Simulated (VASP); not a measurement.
Here is a VASP 6.6.1 calculation.

Contents of INCAR:

```
ALGO = Normal ; EDIFF = 1E-6
ENCUT = 500 ; GGA = PS
GGA_COMPAT = F ; ISIF = 2
ISMEAR = 1 ; LASPH = T
LCHARG = F ; LREAL = F
LWAVE = F ; NBANDS = 21
NELM = 120 ; PREC = Accurate
SIGMA = 0.1
```

KPOINTS

```
k-points
0
Gamma
  5 5 4
```

POSCAR

```
TiH
1.0
    2.9474900000      0.0000000000      0.0000000000
    0.0000000000      2.9474900000      0.0000000000
    0.0000000000      0.0000000000      4.5681400000
Ti H
2 2
Direct
    0.5308100000      0.0181700000      0.4737218505
    0.9962100000      0.5131300000      0.0159000000
    0.0089300000      0.9767900000      0.2512800000
    0.0058400000      0.9969000000      0.7335500000
```

Potentials or basis: VASP PAW PBE potentials, release 64 (Ti_sv, H).

Command:

```bash
$ cat potpaw_PBE.64/Ti_sv/POTCAR potpaw_PBE.64/H/POTCAR > POTCAR
$ mpirun -np 1 vasp_std > vasp.out
```

Q: Estimate the largest force.

A: 1.556 eV/Å.

Q: Predict the band gap on the k mesh.

A: Zero (bands 13 and 14 overlap by 0.37 eV).

Q: What does it give for the pressure?

A: -1.5 GPa.

Stress tensor (GPa, compression positive):
```
-0.23 -0.13 -0.56
-0.13 -3.51  2.57
-0.56  2.57 -0.62
```

Caveat: the k points lie up to 0.43 Å⁻¹ apart; the PAW data sets were made with another functional, which shifts forces and pressure a little.

Run time: the PBEsol single point behind this (4 atoms in its input) took 50 s on one MPI rank of Intel Xeon 8259CL. The host was shared with other jobs.
